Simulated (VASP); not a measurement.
# Ga7N8 (a cell with a defect) in VASP: single point with PBE

Aim: the single point of Ga7N8 (a cell with a defect) with PBE.

Program: VASP 6.6.1. These are calculated values, not measurements. Logs are shortened: lines on timing, memory, paths and dates and some standing lists are left out, and cuts for length are marked.

### Step 1. The cell of the first run

The cell holds a defect, 15 atoms: a = 5.243 Å, b = 6.437 Å, c = 6.437 Å, α = 120.00°, β = 90.00°, γ = 90.00°.

### Step 2. Single point, PBE, collinear spin (atoms taken out, then relaxed in part)

Contents of INCAR:

```
SYSTEM = Ga7N8
  PREC = Accurate
  ENCUT = 520
  EDIFF = 1E-6
  ISMEAR = 0
  SIGMA = 0.01
  LREAL = Auto
  LASPH = .TRUE.
  NELM = 150
  ALGO = Normal
  ISIF = 2
  LWAVE = .FALSE.
  LCHARG = .FALSE.
  ISPIN = 2
  MAGMOM = 0 0 0 0 0 0 0 0.25 0 0 0 0.25 0.25 0.25 0
  LORBIT = 11
  GGA = PE
  NBANDS = 82
```

Contents of KPOINTS:

```
Automatic mesh
0
G
  3 3 3
  0 0 0
```

Contents of POSCAR:

```
Ga7N8
1.0
    0.0000000000      0.0000000000     -5.2430304920
   -3.2184289239      5.5744824167      0.0000000000
    6.4368578478      0.0000000000      0.0000000000
Ga N
7 8
Direct
   -0.0000653345      0.8310918113      0.1614717670
   -0.0000337262      0.3399917892      0.6705586588
   -0.0000687878      0.8312771255      0.6705279327
    0.5047669536      0.1646587851      0.3369680152
    0.5047378360      0.6729852731      0.3369429160
    0.5046051424      0.1647330298      0.8287599128
    0.5044150978      0.6674393261      0.8341391431
    0.5711955281      0.3341401926      0.1676053477
    0.6300219059      0.8327429039      0.1647866164
    0.6299954690      0.3367885963      0.6689104730
    0.6299584321      0.8328313002      0.6688825791
    0.1385268219      0.1487601947      0.3528068865
    0.1384635636      0.7046036265      0.3527134164
    0.1383800107      0.1490912022      0.7974526764
    0.1296170985      0.6674241427      0.8340964862
```

Potentials or basis: VASP PAW PBE potentials, release 64 (Ga_d, N).

Run with:

```
cat potpaw_PBE.64/Ga_d/POTCAR potpaw_PBE.64/N/POTCAR > POTCAR
mpirun -np 1 vasp_std > vasp.out
```

OUTCAR:

```text
SYSTEM = Ga7N8
   PREC = Accurate
   ENCUT = 520
   EDIFF = 1E-6
   ISMEAR = 0
   LREAL = Auto
   LASPH = .TRUE.
   NELM = 150
   ISIF = 2
   ISPIN = 2
   LORBIT = 11
   GGA = PE

 ion  position               nearest neighbor table
   1  1.000  0.831  0.161-  12 1.93  13 1.93   9 1.94  15 1.95
   2  1.000  0.340  0.671-  14 1.93  12 1.93  10 1.94  15 1.95
   3  1.000  0.831  0.671-  14 1.93  13 1.93  11 1.94  15 1.95
   4  0.505  0.165  0.337-   8 1.92  12 1.93   9 1.96  10 1.96
   5  0.505  0.673  0.337-   8 1.92  13 1.93   9 1.96  11 1.96
   6  0.505  0.165  0.829-   8 1.92  14 1.93  11 1.96  10 1.96
   7  0.504  0.667  0.834-  11 1.96  10 1.96   9 1.96  15 1.97
   8  0.571  0.334  0.168-   4 1.92   5 1.92   6 1.92
   9  0.630  0.833  0.165-   1 1.94   7 1.96   4 1.96   5 1.96
  10  0.630  0.337  0.669-   2 1.94   7 1.96   4 1.96   6 1.96
  11  0.630  0.833  0.669-   3 1.94   7 1.96   5 1.96   6 1.96
  12  0.139  0.149  0.353-   1 1.93   2 1.93   4 1.93
  13  0.138  0.705  0.353-   1 1.93   3 1.93   5 1.93
  14  0.138  0.149  0.797-   2 1.93   3 1.93   6 1.93
  15  0.130  0.667  0.834-   1 1.95   2 1.95   3 1.95   7 1.97

  LATTYP: Found a hexagonal cell.
 ALAT       =     6.4368578478
 C/A-ratio  =     0.8145325897

  Lattice vectors:

 A1 = (  -3.2184289239,   5.5744824167,   0.0000000000)
 A2 = (   6.4368578478,   0.0000000000,   0.0000000000)
 A3 = (   0.0000000000,   0.0000000000,  -5.2430304920)

Analysis of symmetry for initial positions (statically):
=====================================================================
 Subroutine PRICEL returns:
 Original cell was already a primitive cell.

 Routine SETGRP: Setting up the symmetry group for a
 hexagonal supercell.

 Subroutine GETGRP returns: Found  1 space group operations
 (whereof  1 operations were pure point group operations)
 out of a pool of 24 trial point group operations.

The static configuration has the point symmetry C_1 .

Analysis of symmetry for dynamics (positions and initial velocities):
=====================================================================
 Subroutine PRICEL returns:
 Original cell was already a primitive cell.

 Routine SETGRP: Setting up the symmetry group for a
 hexagonal supercell.

 Subroutine GETGRP returns: Found  1 space group operations
 (whereof  1 operations were pure point group operations)
[... 1309 lines left out ...]

 spin component 2

 k-point     1 :       0.0000    0.0000    0.0000
  band No.  band energies     occupation
      1     -11.7603      1.00000
      2     -11.1185      1.00000
      3     -11.0451      1.00000
      4     -11.0432      1.00000
      5     -10.6856      1.00000
      6     -10.5908      1.00000
[... 1109 lines left out ...]
     76      11.2771      0.00000
     77      11.3117      0.00000
 [bands above 77 left out]

------------------------ aborting loop because EDIFF is reached ----------------------------------------

  FORCE on cell =-STRESS in cart. coord.  units (eV):
  Direction    XX          YY          ZZ          XY          YZ          ZX
  --------------------------------------------------------------------------------------
  -------------------------------------------------------------------------------------
  Total        1.7517712      1.6116969      4.2844501      0.0051695     -0.0141761     -0.0153947
  in kB       14.9185673     13.7256561     36.4875600      0.0440249     -0.1207274     -0.1311055
  external PRESSURE =      21.7105945 kB  Pullay stress =       0.0000000 kB

 VOLUME and BASIS-vectors are now :
 -----------------------------------------------------------------------------
  energy-cutoff  :      520.00
  volume of cell :      188.13
      direct lattice vectors                 reciprocal lattice vectors
     0.000000000  0.000000000 -5.243030492     0.000000000  0.000000000 -0.190729389
    -3.218428924  5.574482417  0.000000000     0.000000000  0.179388852  0.000000000
     6.436857848  0.000000000  0.000000000     0.155355303  0.089694426  0.000000000

 POSITION                                       TOTAL-FORCE (eV/Angst)
 -----------------------------------------------------------------------------------
     -1.63544      4.63291     -5.24269         0.044265      0.023646     -0.049551
      3.22205      1.89528     -5.24285        -0.004752     -0.053525     -0.047677
      1.64069      4.63394     -5.24267        -0.045300      0.019755     -0.049429
      1.63907      0.91789     -2.64651        -0.291676      0.173205     -0.138081
      0.00290      3.75154     -2.64636         0.001162     -0.334963     -0.137893
      4.80443      0.91830     -2.64566         0.294152      0.174284     -0.144501
      3.22113      3.72063     -2.64466         0.001268     -0.001114     -0.025057
      0.00345      1.86266     -2.99480        -0.001137     -0.000218     -0.037879
     -1.61942      4.64211     -3.30322         0.014686      0.008877      0.019305
      3.22175      1.87742     -3.30309        -0.000063     -0.020433      0.019003
      1.62509      4.64260     -3.30289        -0.014989      0.009094      0.017057
      1.79219      0.82926     -0.72630         0.075373     -0.049358      0.175987
      0.00265      3.92780     -0.72597         0.003241      0.104072      0.171643
      4.65325      0.83111     -0.72553        -0.076194     -0.053813      0.178351
      3.22090      3.72054     -0.67959        -0.000037      0.000491      0.048721
 -----------------------------------------------------------------------------------
    total drift:                               -0.002657     -0.000107      0.003147

  FREE ENERGIE OF THE ION-ELECTRON SYSTEM (eV)
  ---------------------------------------------------
  free  energy   TOTEN  =       -87.5430958924 eV

  energy  without entropy=      -87.5411996072  energy(sigma->0) =      -87.54214775

 total charge

# of ion       s       p       d       tot
------------------------------------------
    1        0.789   0.912  10.181  11.882
    2        0.789   0.912  10.181  11.881
    3        0.789   0.912  10.181  11.881
    4        0.784   0.898  10.174  11.857
    5        0.784   0.898  10.174  11.856
    6        0.784   0.898  10.174  11.857
    7        0.784   0.876  10.168  11.827
    8        1.250   2.395   0.000   3.645
    9        1.226   2.509   0.000   3.734
   10        1.226   2.509   0.000   3.734
   11        1.226   2.509   0.000   3.734
   12        1.265   2.381   0.000   3.646
   13        1.265   2.380   0.000   3.645
   14        1.265   2.381   0.000   3.646
   15        1.225   2.511   0.000   3.736
--------------------------------------------------
tot         15.449  25.880  71.232 112.561

 magnetization (x)

# of ion       s       p       d       tot
------------------------------------------
    1       -0.007  -0.010   0.011  -0.006
    2       -0.007  -0.010   0.011  -0.006
    3       -0.007  -0.010   0.011  -0.006
    4       -0.003  -0.006   0.005  -0.004
    5       -0.003  -0.006   0.005  -0.004
    6       -0.003  -0.006   0.005  -0.004
    7        0.000  -0.000  -0.001  -0.001
    8        0.004   0.053   0.000   0.057
    9       -0.001  -0.006   0.000  -0.007
   10       -0.001  -0.005   0.000  -0.005
   11       -0.001  -0.006   0.000  -0.006
   12        0.012   0.378   0.000   0.389
   13        0.011   0.365   0.000   0.376
   14        0.012   0.379   0.000   0.391
   15        0.001  -0.000   0.000   0.000
--------------------------------------------------
tot          0.008   1.109   0.047   1.164
```

stdout:

```text
POSCAR found type information on POSCAR GaN
 POSCAR found :  2 types and      15 ions
 scaLAPACK will be used
 LDA part: xc-table for (Slater+PW92), standard interpolation
 POSCAR, INCAR and KPOINTS ok, starting setup
 FFT: planning ... GRIDC
 FFT: planning ... GRID_SOFT
 FFT: planning ... GRID
 WAVECAR not read
 entering main loop
```

It took 37 min on 1 thread of Intel Xeon Platinum 8488C (Sapphire Rapids), shared host; peak memory 0.5 GiB.

What came out:

```
Free energy                                           : -87.5431 eV
Pressure                                              : 2.2 GPa
Largest force                                         : 0.371 eV/Å
Net moment                                            : 1.67 μB per cell
Site moments                                          : Ga -0.01, -0.00 (each value once); N +0.06, -0.01, +0.39, +0.38, +0.00 (each value once) μB
Valence electrons inside the program's atomic spheres : Ga 11.88, 11.86, 11.83 (each value once); N 3.65, 3.73, 3.74 (each value once)
```

Forces on the atoms (eV/Å):
```
Ga   0.044  0.024 -0.050
Ga  -0.005 -0.054 -0.048
Ga  -0.045  0.020 -0.049
Ga  -0.292  0.173 -0.138
Ga   0.001 -0.335 -0.138
Ga   0.294  0.174 -0.145
Ga   0.001 -0.001 -0.025
N   -0.001  0.000 -0.038
N    0.015  0.009  0.019
N    0.000 -0.020  0.019
N   -0.015  0.009  0.017
N    0.075 -0.049  0.176
N    0.003  0.104  0.172
N   -0.076 -0.054  0.178
N    0.000  0.000  0.049
```

Caveat: the k points lie up to 0.40 Å⁻¹ apart; the cell differs from its parent crystal (atoms taken out, then relaxed in part); a moment this small can come from the mesh or the smearing.
